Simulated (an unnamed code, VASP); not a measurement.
**One calculation of Mg, two programs**

File INCAR:

```
SYSTEM = Mg
ALGO = Normal ; EDIFF = 1E-6
EDIFFG = -0.01 ; ENCUT = 600
GGA = PE ; IBRION = 2
ISIF = 3 ; ISMEAR = 0
LASPH = .TRUE. ; LCHARG = .FALSE.
LREAL = .FALSE. ; LWAVE = .FALSE.
NELM = 100 ; NSW = 60
PREC = Accurate ; SIGMA = 0.2702
```

Contents of KPOINTS:

```
k-points
0
G
  7 7 4
  0 0 0
```

The input POSCAR:

```
Mg
1.0
    2.7751400000      0.0000000000      0.0000000000
   -1.3875700000      2.4033440000      0.0000000000
    0.0000000000      0.0000000000      5.1516560000
Mg
2
Direct
    0.3333300000      0.6666700000      0.2500000000
    0.6666600000      0.3333300000      0.7500000000
```

Input for the unnamed code:

```yaml
crystal:
  lattice:
    - [2.77514, 0.0, 0.0]
    - [-1.38757, 2.403344, 0.0]
    - [0.0, 0.0, 5.151656]
  atoms:
    - { symbol: Mg, position: [0.33333, 0.66667, 0.25] }
    - { symbol: Mg, position: [0.66666, 0.33333, 0.75] }
  symmetry: { tolerance: 0.0003 }
kpoints:
  mp_grid: { grid: [7, 7, 4], shift: [0, 0, 0] }
magnetization:
  spin_polarized: false
scf:
  occupations: { method: gaussian, width: 0.2702 }
hamiltonian:
  pseudopotentials: { kind: paw }
  xc: pbe
basis:
  ecutwfc: 420
output:
  forces: true
  stress: true
  eigenvalues: true
relax:
  max_steps: 40
  cell: {}
```

Alike in both runs: task relaxation of cell and atoms; functional PBE; k mesh 7 × 7 × 4; occupations gaussian, width 0.2702 eV; no spin polarisation.

|  | VASP | unnamed code |
| --- | --- | --- |
| version | VASP 6.6.1 | unnamed code |
| potentials or method | VASP PAW PBE potentials, release 64 (Mg), cutoff 600 eV | PAW plane waves |
| valence electrons in the cell | 4 | 20 |

The unnamed code gave:

- gap on the k mesh at the Fermi level, each at its own relaxed structure (eV): none
- relaxed volume (Å³/atom): 23.09
- relaxed cell length with the largest relative difference (Å): 5.358

Task: Which values does VASP return?

Result: gap on the k mesh at the Fermi level, each at its own relaxed structure (eV): none; relaxed volume (Å³/atom): 23.01; relaxed cell length with the largest relative difference (Å): 5.348.

A gap of «none» marks a metal or a gap that the smearing closes. VASP's potentials hold 4 valence electrons a cell and the unnamed code's 20, so a difference there can come from the potentials and not from the codes. The unnamed code's warnings: structure snapped to symmetry.

The k mesh is coarse, so the values compare programs but aren't converged. Noted on VASP's run: the volume moved by over 15 %.

How long it took:

|  | unnamed code | VASP |
| --- | --- | --- |
| wall time | 3.6 s | not given |
| run on | 1 thread | 1 core |
| processor | Intel Xeon 6975P-C (Granite Rapids) | Intel Xeon Platinum 8488C (Sapphire Rapids) |
| launch command | `dft run input.yaml --threads 1 --pin off --max-ram 2560MiB --backend cpu --events-out ev --progress --plain --runs-dir out` | `mpirun -np 1 vasp_std > vasp.out` |

Each run was timed once on a host shared with other jobs, which can slow it. The unnamed code's time covers its whole relaxation, of 9 steps. The unnamed code was a development build.
